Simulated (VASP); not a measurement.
Write the native input for VASP 6.6.1 that does the following.

```yaml
Task: single point
Functional: PBEsol
Potentials_or_basis: VASP PAW PBE potentials, release 64 (Al)
Cutoff: 400 eV
k_mesh: 15 × 15 × 1
Occupations: methfessel-paxton, width 0.1 eV
Spin: no spin polarisation
Dipole_correction: yes
Further_INCAR_settings: ALGO = Normal; EDIFF = 1e-06; NBANDS = 18; NELMDL = -8
```

The structure of Al lies in POSCAR:

```
Al
1.0
    2.9261087288      0.0000000000      0.0000000000
   -1.4630543644      2.5340844934      0.0000000000
    0.0000000000      0.0000000000     34.6243841319
Al
6
Direct
    0.0000000000      0.0000000000      0.4997097790
    0.6666666667      0.3333333333      0.5653537668
    0.3333333333      0.6666666667      0.6310357780
    0.0000000000      0.0000000000      0.6960273027
    0.6666666667      0.3333333333      0.7609836283
    0.3333333333      0.6666666667      0.8269084932
```

These files were run (other wordings do the same):

INCAR

```
ALGO     = Normal         # electronic algorithm
DIPOL    = 0.5 0.5 0.663
EDIFF    = 1E-6           # SCF threshold, eV
ENCUT    = 400            # plane-wave cutoff, eV
GGA      = PS             # functional
GGA_COMPAT= False        
IDIPOL   = 3            
ISIF     = 2              # what is computed and relaxed
ISMEAR   = 1              # smearing method
LASPH    = True           # aspherical terms in the spheres
LCHARG   = False          # write CHGCAR
LDIPOL   = True         
LREAL    = False          # projectors in reciprocal space
LWAVE    = False          # write WAVECAR
NBANDS   = 18             # bands
NELM     = 120            # most SCF steps
NELMDL   = -8           
PREC     = Accurate       # precision mode
SIGMA    = 0.1            # smearing width, eV
```

KPOINTS

```
k-points
0
Gamma
  15 15 1
```

Potentials or basis: VASP PAW PBE potentials, release 64 (Al).

Command:

```sh
$ cat potpaw_PBE.64/Al/POTCAR > POTCAR
$ mpirun -np 1 vasp_std > vasp.out
```

It gave:

```
Largest force          : 0.098 eV/Å
Band gap on the k mesh : zero (bands 9 and 10 overlap by 3.40 eV)
```

Caveat: the PAW data sets were made with another functional, which shifts forces and pressure a little.

Run time: 3 min on 1 thread of Intel Xeon 8481C, on a shared host, peak memory 0.31 GiB.
